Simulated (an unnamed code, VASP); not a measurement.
# CaF2: VASP beside the unnamed code

INCAR

```
SYSTEM = CaF2
PREC = Accurate ; ENCUT = 600
EDIFF = 1E-6 ; ISMEAR = 0
SIGMA = 0.05 ; LREAL = .False.
LASPH = .True. ; NELM = 120
ALGO = Normal ; ISIF = 2
LWAVE = .False. ; LCHARG = .False.
GGA = PS ; NBANDS = 19
GGA_COMPAT = .False.
```

KPOINTS

```
regular mesh
0
Gamma
  8 8 8
  0 0 0
```

The input POSCAR:

```
CaF2
1.0
    0.0000000000      2.7103819535      2.7645895926
    2.7103819535      0.0000000000      2.7645895926
    2.7103819535      2.7103819535      0.0000000000
Ca F
1 2
Direct
    0.0000000000      0.0000000000      0.0000000000
    0.2500000000      0.2500000000      0.2500000000
    0.7500000000      0.7500000000      0.7500000000
```

Input for the unnamed code:

```yaml
crystal:
  lattice:
    - [0.0, 2.7103819535, 2.7645895926]
    - [2.7103819535, 0.0, 2.7645895926]
    - [2.7103819535, 2.7103819535, 0.0]
  atoms:
    - { symbol: Ca, position: [0.0, 0.0, 0.0] }
    - { symbol: F, position: [0.25, 0.25, 0.25] }
    - { symbol: F, position: [0.75, 0.75, 0.75] }
basis:
  ecutwfc: 420
kpoints:
  mp_grid: { grid: [8, 8, 8] }
hamiltonian:
  xc: pbesol
scf:
  occupations: { method: gaussian, width: 0.05 }
output:
  forces: true
  stress: true
  eigenvalues: true
```

Change from the starting cell: strain +0.0200 x Voigt [0, 0, 1, 0, 0, 0], atoms carried along.

Alike in both runs: task single point; functional PBEsol; k mesh 8 × 8 × 8; occupations gaussian, width 0.05 eV; no spin polarisation.

|  | VASP | unnamed code |
| --- | --- | --- |
| version | VASP 6.6.1 | unnamed code |
| potentials or method | VASP PAW PBE potentials, release 64 (Ca_sv, F), cutoff 600 eV | scalar-relativistic, plane waves, PAW |
| valence electrons in the cell | 24 | 24 |

The unnamed code gave:

- gap on the k mesh at the Fermi level (eV): 7.08
- least direct gap on the mesh (eV): 7.33
- pressure (GPa): -1.6
- traceless stress, the component that is largest in VASP (GPa): -1.55

Task: Which values does VASP return?

Result: gap on the k mesh at the Fermi level (eV): 7.06; least direct gap on the mesh (eV): 7.32; pressure (GPa): -1.4; traceless stress, the component that is largest in VASP (GPa): -1.54.

VASP's potentials were made for PBE, not for PBEsol.

Run times:

- unnamed code: 0.66 s of wall time on 1 thread of an AMD EPYC 9R45 (Zen 5), started by `dft run input.yaml --threads 1 --pin off --max-ram 2560MiB --backend cpu --events-out ev --progress --plain --runs-dir out`.

Each time is that of a single run on a host shared with other jobs, which can slow it. A run may also have computed things that aren't shown. The unnamed code was a development build.
